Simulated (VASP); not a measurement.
Write the native input for VASP 6.6.1 that does the following.

* Task: single point
* Functional: r2SCAN
* Potentials or basis: VASP PAW PBE potentials, release 64 (Tl_d)
* Cutoff: 520 eV
* k mesh: 18 × 18 × 18
* Occupations: gaussian, width 0.15 eV
* Spin: no spin polarisation
* Dipole correction: no
* Further INCAR settings: ALGO = Normal; EDIFF = 1e-06; NBANDS = 12

Crystal: Tl.

```
CELL_PARAMETERS angstrom
-2.00894 1.94100 1.94100
2.00894 -1.94100 1.94100
2.00894 1.94100 -1.94100
ATOMIC_POSITIONS crystal
Tl 0.00000 0.00000 0.00000
```

This cell differs from its parent crystal: strain +0.0350 x Voigt [1, 0, 0, 0, 0, 0].

These files were run (other wordings do the same):

POSCAR

```
Tl
1.0
   -2.0089350000      1.9410000000      1.9410000000
    2.0089350000     -1.9410000000      1.9410000000
    2.0089350000      1.9410000000     -1.9410000000
Tl
1
Direct
    0.0000000000      0.0000000000      0.0000000000
```

INCAR.step1

```
ALGO     = Normal         # electronic algorithm
EDIFF    = 1E-4           # SCF threshold, eV
ENCUT    = 520            # plane-wave cutoff, eV
GGA      = PE             # functional
ISMEAR   = 0              # smearing method
LASPH    = T              # aspherical terms in the spheres
LCHARG   = F              # write CHGCAR
LREAL    = F              # projectors in reciprocal space
LWAVE    = T              # write WAVECAR
NBANDS   = 12             # bands
NELM     = 100            # most SCF steps
PREC     = Accurate       # precision mode
SIGMA    = 0.15           # smearing width, eV
```

INCAR.step2

```
ALGO     = Normal         # electronic algorithm
EDIFF    = 1E-6           # SCF threshold, eV
ENCUT    = 520            # plane-wave cutoff, eV
ISIF     = 2              # what is computed and relaxed
ISMEAR   = 0              # smearing method
ISTART   = 1            
LASPH    = T              # aspherical terms in the spheres
LCHARG   = F              # write CHGCAR
LMIXTAU  = T            
LREAL    = F              # projectors in reciprocal space
LWAVE    = F              # write WAVECAR
METAGGA  = R2SCAN         # meta-GGA
NBANDS   = 12             # bands
NELM     = 100            # most SCF steps
PREC     = Accurate       # precision mode
SIGMA    = 0.15           # smearing width, eV
```

KPOINTS

```
k-points
0
Gamma
  18 18 18
```

Potentials or basis: VASP PAW PBE potentials, release 64 (Tl_d).

Launch:

```console
$ cat potpaw_PBE.64/Tl_d/POTCAR > POTCAR
$ cp INCAR.step1 INCAR
$ mpirun -np 1 vasp_std > vasp.out
$ cp INCAR.step2 INCAR
$ mpirun -np 1 vasp_std > vasp.out
```

It gave:

```json
{
 "Pressure": "-0.3 GPa",
 "Band gap on the k mesh": "zero (an odd number of electrons rules out a gap without spin polarisation)"
}
```

Caveat: the cell differs from its parent crystal (strain +0.0350 x Voigt [1, 0, 0, 0, 0, 0]); the PAW data sets were made with another functional, which shifts forces and pressure a little; spin-orbit coupling is left out, which moves the levels of the heavy elements.

Run time: 5.3 min on 1 thread of Intel(R) Xeon(R) 6975P-C (Granite Rapids), on a shared host, peak memory 0.29 GiB.
